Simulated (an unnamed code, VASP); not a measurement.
One calculation of NaAg2I3, two programs

INCAR

```
SYSTEM = NaAg2I3
PREC = Accurate
ENCUT = 600
EDIFF = 1E-7
ISMEAR = 0
SIGMA = 0.1
LREAL = .FALSE.
LASPH = .TRUE.
NELM = 60
ALGO = Normal
ISIF = 3
LWAVE = .FALSE.
LCHARG = .FALSE.
GGA = PE
IBRION = 2
NSW = 90
EDIFFG = -0.04
```

File KPOINTS:

```
regular mesh
0
G
  3 3 4
  0 0 0
```

POSCAR

```
NaAg2I3
1.0
    7.7548818437      0.0000000000      0.0000000000
   -3.8774409218      6.7159246800      0.0000000000
    0.0000000000      0.0000000000      4.4866528622
Na Ag I
1 2 3
Direct
    0.0000000000      0.0000000000      0.5000000000
    0.3333333333      0.6666666667      0.0000000000
    0.6666666667      0.3333333333      0.0000000000
    0.5000000000      0.0000000000      0.5000000000
    0.0000000000      0.5000000000      0.5000000000
    0.5000000000      0.5000000000      0.5000000000
```

Input for the unnamed code:

```yaml
crystal:
  lattice:
    - [7.7548818437, 0.0, 0.0]
    - [-3.8774409218, 6.71592468, 0.0]
    - [0.0, 0.0, 4.4866528622]
  atoms:
    - { symbol: Na, position: [0.0, 0.0, 0.5] }
    - { symbol: Ag, position: [0.3333333333, 0.6666666667, 0.0] }
    - { symbol: Ag, position: [0.6666666667, 0.3333333333, 0.0] }
    - { symbol: I, position: [0.5, 0.0, 0.5] }
    - { symbol: I, position: [0.0, 0.5, 0.5] }
    - { symbol: I, position: [0.5, 0.5, 0.5] }
basis:
  ecutwfc: 420
kpoints:
  mp_grid: { grid: [3, 3, 4] }
hamiltonian:
  xc: pbe
scf:
  occupations: { method: gaussian, width: 0.1 }
  lower_state_search: "off"
output:
  forces: true
  stress: true
  eigenvalues: true
relax:
  adjacent_minimum: "off"
  f_tol: 0.04
  max_steps: 70
  cell: { stress_tol: 0.4 }
```

Alike in both runs: task relaxation of cell and atoms; functional PBE; k mesh 3 × 3 × 4; occupations gaussian, width 0.1 eV; no spin polarisation.

|  | VASP | unnamed code |
| --- | --- | --- |
| version | VASP 6.6.1 | unnamed code |
| potentials or method | VASP PAW PBE potentials, release 64 (Na_pv, Ag, I) | scalar-relativistic, plane waves, PAW |
| plane-wave cutoff (eV) | 600 | 420 |
| valence electrons in the cell | 50 | 98 |

The unnamed code gave:

```
gap on the k mesh at the Fermi level, each at its own relaxed structure (eV)  : 0.10
relaxed volume (Å³/atom)                                                      : 37.43
relaxed length of the cell vector where the two differ most in proportion (Å) : 4.210
```

Which values does VASP return?

gap on the k mesh at the Fermi level, each at its own relaxed structure (eV): 0.12; relaxed volume (Å³/atom): 37.63; relaxed length of the cell vector where the two differ most in proportion (Å): 4.221.

VASP's potentials hold 50 valence electrons a cell and the unnamed code's 98, so a difference there can come from the potentials and not from the codes.

Neither program's run includes spin-orbit coupling.

How long it took:

- unnamed code: 27 s of wall time on 1 thread of an Arm Neoverse V2, started by `dft run input.yaml --threads 1 --pin off --max-ram 2560MiB --backend cpu --events-out ev --progress --plain --runs-dir out`.

Each time is that of a single run on a shared host, so it is rough. The unnamed code's time covers its whole relaxation, of 4 steps. The unnamed code was a development build.
